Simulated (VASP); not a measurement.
Here is a VASP 6.6.1 calculation.

The input INCAR:

```
SYSTEM = SnSe2
ALGO = Normal
EDIFF = 1E-6
ENCUT = 500
GGA = PE
GGA_COMPAT = .False.
ISIF = 2
ISMEAR = 0
LASPH = .True.
LCHARG = .False.
LREAL = .False.
LWAVE = .False.
NBANDS = 20
NELM = 120
PREC = Accurate
SIGMA = 0.01
```

Contents of KPOINTS:

```
k-points
0
Gamma
  6 6 4
  0 0 0
```

The input POSCAR:

```
SnSe2
1.0
    3.8251493285      0.0000000000      0.0000000000
   -1.9125746643      3.3126764918      0.0000000000
    0.0000000000      0.0000000000      6.2270790148
Sn Se
1 2
Direct
    0.0000000000      0.0000000000      0.0000000000
    0.3333333333      0.6666666667      0.2530782257
    0.6666666667      0.3333333333      0.7469217743
```

Potentials or basis: VASP PAW PBE potentials, release 64 (Sn_d, Se).

Run with:

```sh
$ cat potpaw_PBE.64/Sn_d/POTCAR potpaw_PBE.64/Se/POTCAR > POTCAR
$ mpirun -np 1 vasp_std > vasp.out
```

Task: What does it give for the band gap on the k mesh?

Result: 0.79 eV (least direct gap 1.12 eV).

Task: Predict the pressure.

Result: 3.0 GPa.

Task: Estimate the largest force.

Result: 0.262 eV/Å.

Forces in eV/Å, atoms in the order of the input:
```
Sn   0.000  0.000  0.000
Se   0.000  0.000  0.262
Se   0.000  0.000 -0.262
```

Caveat: the cell stands under pressure; semilocal functionals underestimate gaps, and a narrow one can read as zero; spin-orbit coupling is left out, which moves the levels of the heavy elements; this functional lacks dispersion, which binds layers or chains, so the pressure and a relaxed spacing across them are unreliable. A k mesh can miss the band edges.

The PBE single point behind this (3 atoms in its input) took 24 s of wall time on one MPI rank of Intel Xeon (Emerald Rapids). The host was shared with other jobs.
